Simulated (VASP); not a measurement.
# Si64Ag (a cell with a defect) in VASP: single point with PBEsol

Aim: the single point of Si64Ag (a cell with a defect) with PBEsol.

Everything below comes from runs of VASP 6.6.1. Logs are shortened: lines on timing, memory, paths and dates and some standing lists are left out, and cuts for length are marked.

### 1 The cell of the first run

The cell holds a defect, 65 atoms: a = 10.866 Å, b = 10.866 Å, c = 10.866 Å, α = 90.00°, β = 90.00°, γ = 90.00°.

### 2 Single point, PBEsol

The input, INCAR:

```
SYSTEM = Si64Ag
PREC = Accurate
ENCUT = 400
EDIFF = 1E-6
ISMEAR = -1
SIGMA = 0.05
LREAL = Auto
LASPH = .True.
NELM = 120
ALGO = Normal
ISIF = 2
LWAVE = .False.
LCHARG = .False.
GGA = PS
NBANDS = 172
NELECT = 266.0
ISYM = 0
GGA_COMPAT = .False.
```

The input, KPOINTS:

```
Automatic mesh
0
Gamma
  1 1 1
  0.25 0.25 0.25
```

The input, POSCAR:

```
Si64Ag
1.0
   10.8655790000      0.0000000000      0.0000000000
    0.0000000000     10.8655790000      0.0000000000
    0.0000000000      0.0000000000     10.8655790000
Si Ag
64 1
Direct
    0.9994390000      0.9993740000      0.9995040000
    0.9986110000      0.9985010000      0.4986150000
    0.9986110000      0.4983990000      0.9987670000
    0.9995090000      0.5006360000      0.5007510000
    0.4984210000      0.9985030000      0.9987530000
    0.5007200000      0.9993910000      0.5007620000
    0.5007060000      0.5006750000      0.9995230000
    0.5092200000      0.5091150000      0.5093650000
    0.1243040000      0.1241910000      0.1244780000
    0.1195130000      0.1195870000      0.6298590000
    0.1195480000      0.6297180000      0.1197110000
    0.1248580000      0.6251610000      0.6254340000
    0.6296200000      0.1195790000      0.1196850000
    0.6252590000      0.1247480000      0.6254480000
    0.6252910000      0.6251730000      0.1249900000
    0.6325870000      0.6326510000      0.6327150000
    0.2483100000      0.2482910000      0.9988320000
    0.2425330000      0.2425370000      0.5059830000
    0.2503380000      0.7507690000      0.9986850000
    0.2489210000      0.7504910000      0.5010150000
    0.7506790000      0.2504260000      0.9987050000
    0.7505300000      0.2489010000      0.5010440000
    0.7498730000      0.7498750000      0.0001220000
    0.7518290000      0.7518590000      0.4990930000
    0.3744560000      0.3743980000      0.1205840000
    0.3758140000      0.3756660000      0.6292880000
    0.3748470000      0.8744400000      0.1251290000
    0.3751070000      0.8750870000      0.6249580000
    0.8746420000      0.3746830000      0.1251270000
    0.8751950000      0.3750350000      0.6249660000
    0.8749860000      0.8749280000      0.1249260000
    0.8755510000      0.8753660000      0.6258490000
    0.2484420000      0.9985630000      0.2484440000
    0.2503290000      0.9984730000      0.7508220000
    0.2426120000      0.5057870000      0.2425660000
    0.2490230000      0.5007870000      0.7507130000
    0.7507470000      0.9985050000      0.2503780000
    0.7499780000      0.9998980000      0.7500680000
    0.7506530000      0.5008370000      0.2490860000
    0.7518450000      0.4989650000      0.7518590000
    0.3743830000      0.1204810000      0.3745780000
    0.3746700000      0.1248230000      0.8747860000
    0.3756890000      0.6289970000      0.3759290000
    0.3750600000      0.6248740000      0.8752970000
    0.8745060000      0.1248160000      0.3749690000
    0.8748860000      0.1248610000      0.8752010000
    0.8751610000      0.6248780000      0.3752250000
    0.8754110000      0.6255490000      0.8756950000
    0.9985850000      0.2481700000      0.2485280000
    0.9984870000      0.2503350000      0.7509880000
    0.9985250000      0.7507650000      0.2504950000
    0.9999460000      0.7497280000      0.7501260000
    0.5058950000      0.2426530000      0.2427620000
    0.5008100000      0.2488140000      0.7507730000
    0.5008520000      0.7503580000      0.2491490000
    0.4989590000      0.7518230000      0.7519950000
    0.1205070000      0.3743490000      0.3744090000
    0.1249710000      0.3747500000      0.8747470000
    0.1249910000      0.8745630000      0.3748800000
    0.1248470000      0.8748990000      0.8750460000
    0.6292010000      0.3757720000      0.3759010000
    0.6248590000      0.3750820000      0.8751690000
    0.6248790000      0.8750920000      0.3750970000
    0.6256780000      0.8754630000      0.8756260000
    0.3774400000      0.3774420000      0.3777180000
```

Potentials or basis: VASP PAW PBE potentials, release 64 (Si, Ag).

On the command line:

```sh
cat potpaw_PBE.64/Si/POTCAR potpaw_PBE.64/Ag/POTCAR > POTCAR
mpirun -np 1 vasp_std > vasp.out
```

OUTCAR:

```text
SYSTEM = Si64Ag
   PREC = Accurate
   ENCUT = 400
   EDIFF = 1E-6
   ISMEAR = -1
   LREAL = Auto
   LASPH = .True.
   NELM = 120
   ISIF = 2
   GGA = PS
   NELECT = 266.0
   ISYM = 0

 ion  position               nearest neighbor table
   1  0.999  0.999  1.000-  31 2.35  60 2.35  46 2.35   9 2.35
   2  0.999  0.999  0.499-  32 2.34  10 2.34  59 2.35  45 2.35
   3  0.999  0.498  0.999-  48 2.34  11 2.34  58 2.35  29 2.35
   4  1.000  0.501  0.501-  57 2.34  47 2.35  30 2.35  12 2.35
   5  0.498  0.999  0.999-  64 2.34  13 2.34  27 2.35  42 2.35
   6  0.501  0.999  0.501-  41 2.34  28 2.35  63 2.35  14 2.35
   7  0.501  0.501  1.000-  25 2.34  44 2.35  62 2.35  15 2.35
   8  0.509  0.509  0.509-  16 2.32  26 2.43  61 2.43  43 2.43  65 2.48
   9  0.124  0.124  0.124-  33 2.34  49 2.34  17 2.34   1 2.35
  10  0.120  0.120  0.630-  18 2.32  34 2.34  50 2.34   2 2.34
  11  0.120  0.630  0.120-  35 2.32  51 2.34  19 2.34   3 2.34
  12  0.125  0.625  0.625-  20 2.35  36 2.35  52 2.35   4 2.35
  13  0.630  0.120  0.120-  53 2.32  37 2.34  21 2.34   5 2.34
  14  0.625  0.125  0.625-  22 2.35  54 2.35  38 2.35   6 2.35
  15  0.625  0.625  0.125-  55 2.34  39 2.34  23 2.35   7 2.35
  16  0.633  0.633  0.633-   8 2.32  24 2.34  56 2.34  40 2.34
  17  0.248  0.248  0.999-   9 2.34  42 2.35  58 2.35  25 2.35
  18  0.243  0.243  0.506-  10 2.32  41 2.42  57 2.42  26 2.45  65 2.50
  19  0.250  0.751  0.999-  11 2.34  60 2.34  44 2.35  27 2.35
  20  0.249  0.750  0.501-  43 2.34  12 2.35  59 2.35  28 2.35
  21  0.751  0.250  0.999-  13 2.34  46 2.34  62 2.35  29 2.35
  22  0.751  0.249  0.501-  61 2.34  14 2.35  45 2.35  30 2.35
[... 24 lines left out ...]
  47  0.875  0.625  0.375-  51 2.35   4 2.35  24 2.35  39 2.35
  48  0.875  0.626  0.876-   3 2.34  40 2.35  52 2.35  23 2.35
  49  0.999  0.248  0.249-   9 2.34  29 2.35  45 2.35  57 2.35
  50  0.998  0.250  0.751-  10 2.34  46 2.34  30 2.35  58 2.35
  51  0.999  0.751  0.250-  11 2.34  31 2.34  47 2.35  59 2.35
  52  1.000  0.750  0.750-  12 2.35  48 2.35  32 2.35  60 2.35
  53  0.506  0.243  0.243-  13 2.32  25 2.42  41 2.42  61 2.45  65 2.50
  54  0.501  0.249  0.751-  26 2.34  14 2.35  42 2.35  62 2.35
  55  0.501  0.750  0.249-  43 2.34  15 2.34  27 2.35  63 2.35
  56  0.499  0.752  0.752-  16 2.34  64 2.35  44 2.35  28 2.35
  57  0.121  0.374  0.374-   4 2.34  49 2.35  35 2.42  18 2.42  65 2.79
  58  0.125  0.375  0.875-  17 2.35   3 2.35  36 2.35  50 2.35
  59  0.125  0.875  0.375-  33 2.35   2 2.35  20 2.35  51 2.35
  60  0.125  0.875  0.875-  19 2.34  34 2.34   1 2.35  52 2.35
  61  0.629  0.376  0.376-  39 2.34  22 2.34   8 2.43  53 2.45  65 2.74
  62  0.625  0.375  0.875-  21 2.35   7 2.35  40 2.35  54 2.35
  63  0.625  0.875  0.375-  37 2.35   6 2.35  24 2.35  55 2.35
  64  0.626  0.875  0.876-   5 2.34  56 2.35  23 2.35  38 2.35
  65  0.377  0.377  0.378-   8 2.48  18 2.50  53 2.50  35 2.50  43 2.73  26 2.73  61 2.74  57 2.79
                            41 2.79  25 2.79

IMPORTANT INFORMATION: All symmetrisations will be switched off!
NOSYMM: (Re-)initialisation of all symmetry stuff for point group C_1.

----------------------------------------------------------------------------------------

                                     Primitive cell

  volume of cell :    1282.7990

  direct lattice vectors                    reciprocal lattice vectors
    10.865579000  0.000000000  0.000000000     0.092033752  0.000000000  0.000000000
     0.000000000 10.865579000  0.000000000     0.000000000  0.092033752  0.000000000
     0.000000000  0.000000000 10.865579000     0.000000000  0.000000000  0.092033752

  length of vectors
    10.865579000 10.865579000 10.865579000     0.092033752  0.092033752  0.092033752

  position of ions in fractional coordinates (direct lattice)
     0.999439000  0.999374000  0.999504000
     0.998611000  0.998501000  0.498615000
     0.998611000  0.498399000  0.998767000
     0.999509000  0.500636000  0.500751000
     0.498421000  0.998503000  0.998753000
     0.500720000  0.999391000  0.500762000
[... 57 lines left out ...]
     0.625678000  0.875463000  0.875626000
     0.377440000  0.377442000  0.377718000

  ion indices of the primitive-cell ions
   primitive index   ion index
                 1           1
                 2           2
                 3           3
                 4           4
                 5           5
                 6           6
[... 57 lines left out ...]
                64          64
                65          65

----------------------------------------------------------------------------------------

 KPOINTS: Automatic mesh

Automatic generation of k-mesh.
 Grid dimensions read from file:
 generate k-points for:    1    1    1

 Generating k-lattice:

  Cartesian coordinates                     Fractional coordinates (reciprocal lattice)
     0.092033752  0.000000000  0.000000000     1.000000000  0.000000000  0.000000000
     0.000000000  0.092033752  0.000000000     0.000000000  1.000000000  0.000000000
     0.000000000  0.000000000  0.092033752     0.000000000  0.000000000  1.000000000

  Length of vectors
     0.092033752  0.092033752  0.092033752

  Shift w.r.t. Gamma in fractional coordinates (k-lattice)
     0.250000000  0.250000000  0.250000000

 Subroutine IBZKPT returns following result:
 ===========================================

 Found      4 irreducible k-points:

 Following reciprocal coordinates:
            Coordinates               Weight
  0.250000  0.250000  0.250000      2.000000
 -0.250000  0.250000  0.250000      2.000000
 -0.250000 -0.250000  0.250000      2.000000
  0.250000 -0.250000  0.250000      2.000000
   k-points           NKPTS =      4   k-points in BZ     NKDIM =      4   number of bands    NBANDS=    172
   number of dos      NEDOS =    301   number of ions     NIONS =     65
   total plane-waves  NPLWV = 373248
   dimension x,y,z NGX =    72 NGY =   72 NGZ =   72
   dimension x,y,z NGXF=   144 NGYF=  144 NGZF=  144
   ions per type =              64   1
   NGX,Y,Z   is equivalent  to a cutoff of  11.02, 11.02, 11.02 a.u.
   NGXF,Y,Z  is equivalent  to a cutoff of  22.03, 22.03, 22.03 a.u.
 SYSTEM =  Si64Ag
   PREC   = accura    normal or accurate (medium, high low for compatibility)
   ISTART =      0    job   : 0-new  1-cont  2-samecut
   ICHARG =      2    charge: 1-file 2-atom 10-const
   ISPIN  =      1    spin polarized calculation?
   LNONCOLLINEAR =      F non collinear calculations
   LSORBIT =      F    spin-orbit coupling
   LASPH  =      T    aspherical Exc in radial PAW
   ENCUT  =  400.0 eV  29.40 Ry    5.42 a.u.  17.72 17.72 17.72*2*pi/ulx,y,z
   NELM   =    120;   NELMIN=  2; NELMDL= -5     # of ELM steps
   EDIFF  = 0.1E-05   stopping-criterion for ELM
   LREAL  =      T    real-space projection
   EDIFFG = 0.1E-04   stopping-criterion for IOM
   NSW    =      0    number of steps for IOM
   IBRION =     -1    ionic relax: 0-MD 1-quasi-New 2-CG
   NFREE  =      0    steps in history (QN), initial steepest desc. (CG)
   ISIF   =      2    stress and relaxation
   ISYM   =      0    0-nonsym 1-usesym 2-fastsym
   POTIM  = 0.5000    time-step for ionic-motion
   TEBEG  =    0.0;   TEEND  =   0.0 temperature during run
   PSTRESS=    0.0 pullay stress
   NELECT =     266.0000    total number of electrons
   NUPDOWN=      -1.0000    fix difference up-down
   EMIN   =  10.00;   EMAX   =-10.00  energy-range for DOS
   EFERMI =   0.00;   METHOD = LEGACY
   ISMEAR =    -1;   SIGMA  =   0.05  broadening in eV -4-tet -1-fermi 0-gaus
   EFERMI_NEDOS =   21; number of points for ismear=-14 and -15
   IALGO  =     38    algorithm
   IMIX   =      4    mixing-type and parameters
     AMIX     =   0.40;   BMIX     =  1.00
     AMIX_MAG =   1.60;   BMIX_MAG =  1.00
  volume/ion in A,a.u.               =      19.74       133.18
  Fermi-wavevector in a.u.,A,eV,Ry     =   0.968982  1.831111 12.774873  0.938927
  Thomas-Fermi vector in A             =   2.098997
   LORBIT       =      0    0 simple, 1 ext, 2 COOP (PROOUT), +10 PAW based schemes
   GGA     = PS    functional components
   LHFCALC =     F    Hartree Fock is set to
   AEXX    =    0.0000 exact exchange contribution
   IVDW    =     0    specifies the selected vdW correction
   LEPSILON=     F    determine dielectric tensor
   LRPA    =     F    only Hartree local field effects (RPA)
 non-spin polarized calculation
  energy-cutoff  :      400.00
  volume of cell :     1282.80
 maximum number of plane-waves:     23294
 NGX is ok and might be reduce to    70

 number of electron     265.9999972 magnetization

 Free energy of the ion-electron system (eV)
  ---------------------------------------------------
  ext. energy  EPLUGINS =         0.00000000
  ---------------------------------------------------
  free energy    TOTEN  =      -375.31403148 eV

  energy without entropy =     -375.31369656  energy(sigma->0) =     -375.31386402

 E-fermi :   6.1383     XC(G=0):  -9.6234

 val. band max:        5.6850379299   @ k =  -0.2500   0.2500   0.2500
 cond. band min:       6.5782854832   @ k =  -0.2500   0.2500   0.2500
 fundamental gap:      0.8932475534
 Fermi energy:         6.1383195411

 k-point     1 :       0.2500    0.2500    0.2500
  band No.  band energies     occupation
      1      -5.9073      2.00000
      2      -5.4281      2.00000
      3      -5.3216      2.00000
      4      -5.3216      2.00000
      5      -4.8851      2.00000
      6      -4.8128      2.00000
[... 581 lines left out ...]
    144       7.7127      0.00000
    145       7.7977      0.00000
 [bands above 145 left out]

------------------------ aborting loop because EDIFF is reached ----------------------------------------

  FORCE on cell =-STRESS in cart. coord.  units (eV):
  Direction    XX          YY          ZZ          XY          YZ          ZX
  --------------------------------------------------------------------------------------
  -------------------------------------------------------------------------------------
  Total       -1.3152342     -1.3122514     -1.3151099     -0.4846712     -0.4950269     -0.5001796
  in kB       -1.6426879     -1.6389624     -1.6425326     -0.6053398     -0.6182737     -0.6247093
  external PRESSURE =      -1.6413943 kB  Pullay stress =       0.0000000 kB

 VOLUME and BASIS-vectors are now :
 -----------------------------------------------------------------------------
  energy-cutoff  :      400.00
  volume of cell :     1282.80
      direct lattice vectors                 reciprocal lattice vectors
    10.865579000  0.000000000  0.000000000     0.092033752  0.000000000  0.000000000
     0.000000000 10.865579000  0.000000000     0.000000000  0.092033752  0.000000000
     0.000000000  0.000000000 10.865579000     0.000000000  0.000000000  0.092033752

 POSITION                                       TOTAL-FORCE (eV/Angst)
 -----------------------------------------------------------------------------------
     10.85948     10.85878     10.86019         0.028296      0.028864      0.029325
     10.85049     10.84929      5.41774         0.019959      0.022772      0.037740
     10.85049      5.41539     10.85218         0.019694      0.037859      0.020550
     10.86024      5.43970      5.44095         0.017621      0.023947      0.026133
      5.41563     10.84931     10.85203         0.039378      0.021650      0.019571
      5.44061     10.85896      5.44107         0.025455      0.018629      0.026313
[... 57 lines left out ...]
      6.79835      9.51241      9.51418        -0.048106     -0.023377     -0.023891
      4.10110      4.10113      4.10412        -0.033075     -0.029654     -0.035608
 -----------------------------------------------------------------------------------
    total drift:                               -0.002108     -0.001076     -0.003656

  FREE ENERGIE OF THE ION-ELECTRON SYSTEM (eV)
  ---------------------------------------------------
  free  energy   TOTEN  =      -375.3140314766 eV

  energy  without entropy=     -375.3136965553  energy(sigma->0) =     -375.31386402
```

Wall time 42 min (1 thread of Intel Xeon 8259CL, shared host); peak memory 0.93 GiB.

Results:

* Free energy: -375.3140 eV
* Largest force: 0.108 eV/Å

Forces in eV/Å, atoms in the order of the input:
```
Si   0.028  0.029  0.029
Si   0.020  0.023  0.038
Si   0.020  0.038  0.021
Si   0.018  0.024  0.026
Si   0.039  0.022  0.020
Si   0.025  0.019  0.026
Si   0.027  0.024  0.018
Si   0.015  0.016  0.013
Si  -0.024 -0.023 -0.026
Si  -0.023 -0.025  0.012
Si  -0.022  0.010 -0.023
Si  -0.024 -0.026 -0.026
Si   0.013 -0.021 -0.021
Si  -0.026 -0.023 -0.026
Si  -0.027 -0.026 -0.025
Si  -0.062 -0.064 -0.061
Si   0.027  0.027  0.023
Si   0.045  0.047  0.055
Si   0.036  0.016  0.029
Si   0.019  0.017  0.023
Si   0.018  0.033  0.029
Si   0.017  0.017  0.023
Si   0.028  0.026  0.026
Si   0.032  0.031  0.029
Si  -0.018 -0.021 -0.010
Si  -0.047 -0.047 -0.018
Si  -0.023 -0.023 -0.023
Si  -0.024 -0.026 -0.025
Si  -0.025 -0.021 -0.024
Si  -0.027 -0.022 -0.025
Si  -0.030 -0.029 -0.047
Si  -0.025 -0.022 -0.047
Si   0.024  0.024  0.030
Si   0.036  0.031  0.018
Si   0.045  0.053  0.052
Si   0.016  0.024  0.015
Si   0.017  0.030  0.038
Si   0.026  0.029  0.025
Si   0.015  0.022  0.019
Si   0.031  0.029  0.034
Si  -0.014 -0.009 -0.021
Si  -0.020 -0.021 -0.025
Si  -0.044 -0.019 -0.044
Si  -0.023 -0.025 -0.027
Si  -0.023 -0.021 -0.022
Si  -0.028 -0.049 -0.034
Si  -0.027 -0.026 -0.020
Si  -0.022 -0.047 -0.025
Si   0.025  0.027  0.026
Si   0.031  0.036  0.015
Si   0.031  0.018  0.037
Si   0.028  0.029  0.024
Si   0.050  0.041  0.046
Si   0.025  0.017  0.015
Si   0.024  0.019  0.017
Si   0.031  0.033  0.031
Si  -0.010 -0.019 -0.015
Si  -0.022 -0.023 -0.024
Si  -0.022 -0.024 -0.020
Si  -0.049 -0.028 -0.031
Si  -0.021 -0.046 -0.043
Si  -0.025 -0.023 -0.025
Si  -0.025 -0.026 -0.019
Si  -0.048 -0.023 -0.024
Ag  -0.033 -0.030 -0.036
```

Levels at points of the mesh, in eV from the Fermi level:
```tsv
k point	band 131	band 132	band 133	band 134	band 135	band 136
(0.25, 0.25, 0.25)	-0.88	-0.48	-0.48	0.44	0.59	0.59
```

Caveat: the cell carries a net charge on a neutralising background, which shifts energy and pressure; the cell is charged against a uniform background, so pressure and absolute levels hang on convention; the PAW data sets were made with another functional, which shifts forces and pressure a little.
